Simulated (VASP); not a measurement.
Wanted: the native input for a VASP 6.6.1 run.

| Quantity | Value |
| --- | --- |
| Task | single point |
| Functional | PBEsol |
| Potentials or basis | VASP PAW PBE potentials, release 64 (Zn, At) |
| Cutoff | 520 eV |
| k mesh | 6 × 6 × 6 |
| Occupations | gaussian, width 0.05 eV |
| Spin | no spin polarisation |
| Dipole correction | no |
| Further INCAR settings | ALGO = Fast; EDIFF = 1e-06; NBANDS = 20 |

The structure of ZnAt2 lies in POSCAR:

```
ZnAt2
1.0
    2.3605129260      1.3628427732      7.9609476074
   -2.3605129260      1.3628427732      7.9609476074
    0.0000000000     -2.7256855465      7.9609476074
Zn At
1 2
Direct
    0.0000000000      0.0000000000      0.0000000000
    0.2500000000      0.2500000000      0.2500000000
    0.7500000000      0.7500000000      0.7500000000
```

One way to write it, as run:

INCAR

```
PREC = Accurate
ENCUT = 520
EDIFF = 1E-6
ISMEAR = 0
SIGMA = 0.05
LREAL = False
LASPH = True
NELM = 80
ALGO = Fast
ISIF = 2
LWAVE = False
LCHARG = False
GGA = PS
NBANDS = 20
```

KPOINTS

```
regular mesh
0
Gamma
  6 6 6
```

Potentials or basis: VASP PAW PBE potentials, release 64 (Zn, At).

Launch:

```sh
$ cat potpaw_PBE.64/Zn/POTCAR potpaw_PBE.64/At/POTCAR > POTCAR
$ mpirun -np 1 vasp_std > vasp.out
```

It gave:

```json
{
  "Pressure": "-5.2 GPa",
  "Largest force": "1.197 eV/Å",
  "Band gap on the k mesh": "0.65 eV (least direct gap 0.69 eV)"
}
```

Caveat: the cell stands under tension; the PAW data sets were made with another functional, which shifts forces and pressure a little; spin-orbit coupling is left out, which moves the levels of the heavy elements.

Wall time 5.8 min on 1 thread of Intel(R) Xeon(R) Platinum 8488C (Sapphire Rapids), with other jobs on the host, peak memory 0.6 GiB.
